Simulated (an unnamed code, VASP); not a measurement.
**Two plane-wave programs on MgF2**

```
Mg F
1.0
     3.78603    0.00000    0.00000
    -1.89302    3.27880    0.00000
     0.00000    0.00000    4.49910
Mg F
1 2
Direct
  0.00000 0.00000 0.00000
  0.33333 0.66667 0.00000
  0.66667 0.33333 0.00000
```

Alike in both runs: functional PBE; k mesh 5 × 5 × 3; occupations gaussian, width 0.15 eV; no spin polarisation.

The unnamed code relaxed the structure, and its values are those at the end. VASP's run is a single point on that final structure, the one shown.

|  | VASP | unnamed code |
| --- | --- | --- |
| version | VASP 6.6.1 | unnamed code |
| potentials or method | VASP PAW PBE potentials, release 64 (Mg, F), cutoff 600 eV | scalar-relativistic, plane waves, PAW |
| valence electrons in the cell | 16 | 24 |

VASP gave:

```
gap on the k mesh at the Fermi level (eV) : 2.37
least direct gap on the mesh (eV)         : 3.39
pressure (GPa)                            : -0.2
```

Task: Estimate the unnamed code's values.

Result: gap on the k mesh at the Fermi level (eV): 2.39; least direct gap on the mesh (eV): 3.41; pressure (GPa): 0.2.

VASP's potentials hold 16 valence electrons a cell and the unnamed code's 24, so a difference there can come from the potentials and not from the codes.

The k mesh is coarse, so the values compare programs but aren't converged.

Run times:

- unnamed code: 23 s of wall time on 1 thread of an Intel Xeon at 2.5 GHz (Skylake/Cascade Lake), started by `dft run input.yaml --threads 1 --pin off --max-ram 2560MiB --backend cpu --events-out ev --progress --plain --runs-dir out`.

Each time is that of a single run on a shared host, so it is rough. The unnamed code's time covers its whole relaxation, of 11 steps. The unnamed code was a development build. These times show the scale of the cost.
